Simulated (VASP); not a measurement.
Set up this calculation in VASP 6.6.1, as the native input.

```
Task                   : single point
Functional             : PBE
Potentials or basis    : VASP PAW PBE potentials, release 64 (B, Sb, Pd)
Cutoff                 : 500 eV
k mesh                 : 8 × 8 × 8
Occupations            : gaussian, width 0.1 eV
Spin                   : no spin polarisation
Dipole correction      : no
Further INCAR settings : ALGO = Normal; EDIFF = 1e-06; NBANDS = 27
```

The structure of BSbPd3 lies in POSCAR:

```
BSbPd3
1.0
    4.9541302213      0.0000000000      0.0000000000
    0.0000000000      4.9541302213      0.0000000000
    0.0000000000      0.0000000000      4.9541302213
B Sb Pd
1 1 3
Direct
    0.0000000000      0.0000000000      0.0000000000
    0.5000000000      0.5000000000      0.5000000000
    0.0000000000      0.5000000000      0.5000000000
    0.5000000000      0.0000000000      0.5000000000
    0.5000000000      0.5000000000      0.0000000000
```

These files were run (other wordings do the same):

INCAR

```
PREC = Accurate
ENCUT = 500
EDIFF = 1E-6
ISMEAR = 0
SIGMA = 0.1
LREAL = False
LASPH = True
NELM = 120
ALGO = Normal
ISIF = 2
LWAVE = False
LCHARG = True
GGA = PE
LELF = True
LVHAR = True
NBANDS = 27
GGA_COMPAT = False
```

KPOINTS

```
regular mesh
0
Gamma
  8 8 8
```

Potentials or basis: VASP PAW PBE potentials, release 64 (B, Sb, Pd).

The run is started by

```console
$ cat potpaw_PBE.64/B/POTCAR potpaw_PBE.64/Sb/POTCAR potpaw_PBE.64/Pd/POTCAR > POTCAR
$ mpirun -np 1 vasp_std > vasp.out
```

Results of the run:

```
Pressure               : -0.2 GPa
Band gap on the k mesh : zero (bands 19 and 20 overlap by 1.01 eV)
```

Caveat: spin-orbit coupling is left out, which moves the levels of the heavy elements.

Run time: 63 s on 1 thread of Intel Xeon 8481C, on a shared host, peak memory 0.27 GiB.
